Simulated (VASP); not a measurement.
Write the native input for VASP 6.6.1 that does the following.

* Task: single point
* Functional: PBEsol
* Potentials or basis: VASP PAW PBE potentials, release 64 (Ra_sv, Cl)
* Cutoff: 520 eV
* k mesh: 4 × 4 × 4
* Occupations: gaussian, width 0.1 eV
* Spin: no spin polarisation
* Dipole correction: no
* Further INCAR settings: ALGO = Normal; EDIFF = 1e-06; NBANDS = 19

The structure of RaCl2 lies in POSCAR:

```
RaCl2
1.0
    0.0000000000      4.0035261217      4.0035261217
    4.0035261217      0.0000000000      4.0035261217
    4.0035261217      4.0035261217      0.0000000000
Ra Cl
1 2
Direct
    0.0000000000      0.0000000000      0.0000000000
    0.2500000000      0.2500000000      0.2500000000
    0.7500000000      0.7500000000      0.7500000000
```

The input as run:

INCAR

```
SYSTEM = RaCl2
PREC = Accurate
ENCUT = 520
EDIFF = 1E-6
ISMEAR = 0
SIGMA = 0.1
LREAL = .False.
LASPH = .True.
NELM = 80
ALGO = Normal
ISIF = 2
LWAVE = .False.
LCHARG = .False.
GGA = PS
NBANDS = 19
```

KPOINTS

```
Automatic mesh
0
Gamma
  4 4 4
  0 0 0
```

Potentials or basis: VASP PAW PBE potentials, release 64 (Ra_sv, Cl).

The run is started by

```bash
$ cat potpaw_PBE.64/Ra_sv/POTCAR potpaw_PBE.64/Cl/POTCAR > POTCAR
$ mpirun -np 1 vasp_std > vasp.out
```

Results of the run:

```
Pressure               : -4.2 GPa
Band gap on the k mesh : 4.41 eV (least direct gap 4.49 eV)
```

Caveat: the cell stands under tension; the PAW data sets were made with another functional, which shifts forces and pressure a little; spin-orbit coupling is left out, which moves the levels of the heavy elements.

Wall time 18 s on 1 thread of Intel(R) Xeon(R) Platinum 8488C (Sapphire Rapids), with other jobs on the host, peak memory 0.25 GiB.
